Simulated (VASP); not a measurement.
# Hf (P6_3/mmc) in VASP: relaxation of cell and atoms with PBEsol

Aim: the relaxation of cell and atoms of Hf with PBEsol.

All numbers are computed with VASP 6.6.1; they aren't measurements. Logs are shortened: lines on timing, memory, paths and dates and some standing lists are left out, and cuts for length are marked.

### 1 The cell of the first run

The typed cell holds 4 atoms: a = 4.971 Å, b = 4.971 Å, c = 5.504 Å, α = 90.00°, β = 90.00°, γ = 120.00°.

### 2 Relaxation of cell and atoms, PBEsol

The input, INCAR:

```
  ALGO = Fast
  EDIFF = 1E-6
  EDIFFG = -0.01
  ENCUT = 600
  GGA = PS
  IBRION = 2
  ISIF = 3
  ISMEAR = 0
  LASPH = True
  LCHARG = False
  LREAL = False
  LWAVE = False
  NELM = 100
  NSW = 80
  PREC = Accurate
  SIGMA = 0.1
```

The input, KPOINTS:

```
k-points
0
Gamma
  12 12 8
```

The input, POSCAR:

```
Hf
1.0
    4.9706213957      0.0000000000      0.0000000000
   -2.4853106979      4.3046844012      0.0000000000
    0.0000000000      0.0000000000      5.5043195648
Hf
4
Direct
    0.6666666667      0.3333333333     -0.0001213982
    0.3333333333      0.6666666667      0.4998786018
    0.6666666667      0.3333333333      0.5001213982
    0.3333333333      0.6666666667      1.0001213982
```

Potentials or basis: VASP PAW PBE potentials, release 64 (Hf_pv).

On the command line:

```bash
$ cat potpaw_PBE.64/Hf_pv/POTCAR > POTCAR
$ mpirun -np 1 vasp_std > vasp.out
```

OUTCAR:

```text
EDIFF = 1E-6
   EDIFFG = -0.01
   ENCUT = 600
   GGA = PS
   IBRION = 2
   ISIF = 3
   ISMEAR = 0
   LASPH = True
   LREAL = False
   NELM = 100
   NSW = 80
   PREC = Accurate

 ion  position               nearest neighbor table
   1  0.667  0.333  1.000-   3 2.75   3 2.75   4 2.87   4 2.87   4 2.87
   2  0.333  0.667  0.500-   4 2.75   4 2.75   3 2.87   3 2.87   3 2.87
   3  0.667  0.333  0.500-   1 2.75   1 2.75   2 2.87   2 2.87   2 2.87
   4  0.333  0.667  0.000-   2 2.75   2 2.75   1 2.87   1 2.87   1 2.87

  LATTYP: Found a hexagonal cell.
 ALAT       =     4.9706213957
 C/A-ratio  =     1.1073705130

  Lattice vectors:

 A1 = (   4.9706213957,   0.0000000000,   0.0000000000)
 A2 = (  -2.4853106979,   4.3046844012,   0.0000000000)
 A3 = (   0.0000000000,   0.0000000000,   5.5043195648)

Analysis of symmetry for initial positions (statically):
=====================================================================
 Subroutine PRICEL returns:
 Original cell was already a primitive cell.

 Routine SETGRP: Setting up the symmetry group for a
 hexagonal supercell.

 Subroutine GETGRP returns: Found 24 space group operations
 (whereof 12 operations were pure point group operations)
 out of a pool of 24 trial point group operations.

The static configuration has the point symmetry D_3d.
 The point group associated with its full space group is D_6h.

Analysis of symmetry for dynamics (positions and initial velocities):
=====================================================================
 Subroutine PRICEL returns:
 Original cell was already a primitive cell.

 Routine SETGRP: Setting up the symmetry group for a
 hexagonal supercell.

 Subroutine GETGRP returns: Found 24 space group operations
 (whereof 12 operations were pure point group operations)
 out of a pool of 24 trial point group operations.

The dynamic configuration has the point symmetry D_3d.
 The point group associated with its full space group is D_6h.

 Subroutine INISYM returns: Found 24 space group operations
 (whereof 12 operations are pure point group operations),
 and found     1 'primitive' translations

----------------------------------------------------------------------------------------

                                     Primitive cell

  volume of cell :     117.7757

  direct lattice vectors                    reciprocal lattice vectors
     4.970621396  0.000000000  0.000000000     0.201182090  0.116152534  0.000000000
    -2.485310698  4.304684401  0.000000000     0.000000000  0.232305067  0.000000000
     0.000000000  0.000000000  5.504319565     0.000000000  0.000000000  0.181675498

  length of vectors
[... 95 lines left out ...]
   TEBEG  =    0.0;   TEEND  =   0.0 temperature during run
   PSTRESS=    0.0 pullay stress
   NELECT =      40.0000    total number of electrons
   NUPDOWN=      -1.0000    fix difference up-down
   EMIN   =  10.00;   EMAX   =-10.00  energy-range for DOS
   EFERMI =   0.00;   METHOD = LEGACY
   ISMEAR =     0;   SIGMA  =   0.10  broadening in eV -4-tet -1-fermi 0-gaus
   EFERMI_NEDOS =   21; number of points for ismear=-14 and -15
   IALGO  =     68    algorithm
   IMIX   =      4    mixing-type and parameters
     AMIX     =   0.40;   BMIX     =  1.00
     AMIX_MAG =   1.60;   BMIX_MAG =  1.00
  volume/ion in A,a.u.               =      29.44       198.70
  Fermi-wavevector in a.u.,A,eV,Ry     =   1.142202  2.158449 17.750509  1.304626
  Thomas-Fermi vector in A             =   2.278901
   LORBIT       =      0    0 simple, 1 ext, 2 COOP (PROOUT), +10 PAW based schemes
   GGA     = PS    functional components
   LHFCALC =     F    Hartree Fock is set to
   AEXX    =    0.0000 exact exchange contribution
   IVDW    =     0    specifies the selected vdW correction
   LEPSILON=     F    determine dielectric tensor
   LRPA    =     F    only Hartree local field effects (RPA)
 conjugate gradient relaxation of ions
 non-spin polarized calculation
 RMM-DIIS sequential band-by-band and
 Gauss-broadening in eV      SIGMA  =   0.10
  energy-cutoff  :      600.00
  volume of cell :      117.78
 maximum number of plane-waves:      3948
 NGX is ok and might be reduce to    40
   NGX = 19   NGY = 19   NGZ = 21

--------------------------------------- Ionic step        1  -------------------------------------------

 number of electron      40.0000005 magnetization

 Free energy of the ion-electron system (eV)
  ---------------------------------------------------
  ext. energy  EPLUGINS =         0.00000000
  ---------------------------------------------------
  free energy    TOTEN  =       -34.84891077 eV

  energy without entropy =      -34.81161532  energy(sigma->0) =      -34.83026304

------------------------ aborting loop because EDIFF is reached ----------------------------------------

  FORCE on cell =-STRESS in cart. coord.  units (eV):
  Direction    XX          YY          ZZ          XY          YZ          ZX
  --------------------------------------------------------------------------------------
  -------------------------------------------------------------------------------------
  Total       -0.0229899     -0.0229899     -0.4964006      0.0000000      0.0000000     -0.0000000
  in kB       -0.3127463     -0.3127463     -6.7528523      0.0000000      0.0000000     -0.0000000
  external PRESSURE =      -2.4594483 kB  Pullay stress =       0.0000000 kB
[... 63 lines left out ...]
--------------------------------------- Ionic step        3  -------------------------------------------

 number of electron      40.0000003 magnetization

 Free energy of the ion-electron system (eV)
  ---------------------------------------------------
  ext. energy  EPLUGINS =         0.00000000
  ---------------------------------------------------
  free energy    TOTEN  =       -34.85021272 eV

  energy without entropy =      -34.81345157  energy(sigma->0) =      -34.83183214

 E-fermi :   2.3641     XC(G=0):  -9.8523

 val. band max:        2.3599853943   @ k =   0.1667   0.0833   0.3750
 cond. band min:       2.3649416808   @ k =   0.3333   0.1667   0.2500
 fundamental gap:      0.0049562865
 Fermi energy:         2.3641121543

 k-point     1 :       0.0000    0.0000    0.0000
  band No.  band energies     occupation
      1     -28.7800      2.00000
      2     -28.5607      2.00000
      3     -28.4047      2.00000
      4     -28.4047      2.00000
      5     -28.2037      2.00000
      6     -28.2037      2.00000
[... 637 lines left out ...]
     23       3.0593      0.00000
     24       3.4726      0.00000

 [... further k-points ...]
[... 5 lines left out ...]
  --------------------------------------------------------------------------------------
  -------------------------------------------------------------------------------------
  Total        0.0342388      0.0342388      0.0193619     -0.0000000      0.0000000      0.0000000
  in kB        0.4680762      0.4680762      0.2646952     -0.0000000      0.0000000      0.0000000
  external PRESSURE =       0.4002825 kB  Pullay stress =       0.0000000 kB
[... 19 lines left out ...]
  FREE ENERGIE OF THE ION-ELECTRON SYSTEM (eV)
  ---------------------------------------------------
  free  energy   TOTEN  =       -34.8502127171 eV

  energy  without entropy=      -34.8134515704  energy(sigma->0) =      -34.83183214

 reached required accuracy - stopping structural energy minimisation
```

Run time: 24 min. Hardware: 1 thread of AMD EPYC 7R43 (Zen 3), shared host; peak memory 0.4 GiB.

Results:

```yaml
Free_energy: -34.8502 eV
Relaxed_volume: 29.30 Å³/atom
Relaxed_cell: a = 4.970 Å, b = 4.970 Å, c = 5.480 Å, α = 90.00°, β = 90.00°, γ = 120.00°
Space_group_after_relaxing_to_0.05_Å: P6/mmm (No. 191)
Energy_gained_by_relaxing: 0.3 meV/atom
Ionic_steps: 3
Pressure_after_relaxing: 0.0 GPa
Band_gap_on_the_k_mesh: zero (band 20 reaches 2.98 eV, above the bottom of band 21 at 2.12 eV)
```

Step by step:
```csv
step,energy change (eV),largest force (eV/Å),pressure (GPa),volume (Å³)
1,0.0000,0.0186,-0.25,117.78
2,-0.0011,0.0068,0.18,117.01
3,-0.0013,0.0001,0.04,117.20
```

Final structure:
```yaml
crystal:
  lattice:
    - [4.96958, 0.00000, 0.00000]
    - [-2.48479, 4.30379, 0.00000]
    - [0.00000, 0.00000, 5.47951]
  atoms:
    - { symbol: Hf, position: [0.66667, 0.33333, 0.00000] }
    - { symbol: Hf, position: [0.33333, 0.66667, 0.50000] }
    - { symbol: Hf, position: [0.66667, 0.33333, 0.50000] }
    - { symbol: Hf, position: [0.33333, 0.66667, 0.00000] }
```

Levels at points of the mesh, in eV from the Fermi level:
| k point | band 18 | band 19 | band 20 | band 21 | band 22 | band 23 |
| --- | --- | --- | --- | --- | --- | --- |
| (0.00, 0.00, 0.00) | -1.27 | 0.11 | 0.11 | 0.51 | 0.51 | 1.18 |
| (0.50, 0.00, 0.00) | -0.69 | -0.40 | -0.19 | -0.14 | -0.04 | 0.24 |
| (0.00, 0.00, 0.50) | -0.34 | 0.61 | 0.61 | 0.68 | 0.68 | 0.68 |
| (0.50, 0.00, 0.50) | -0.81 | -0.65 | -0.65 | 0.38 | 0.38 | 1.14 |

Caveat: the PAW data sets were made with another functional, which shifts forces and pressure a little; spin-orbit coupling is left out, which moves the levels of the heavy elements.
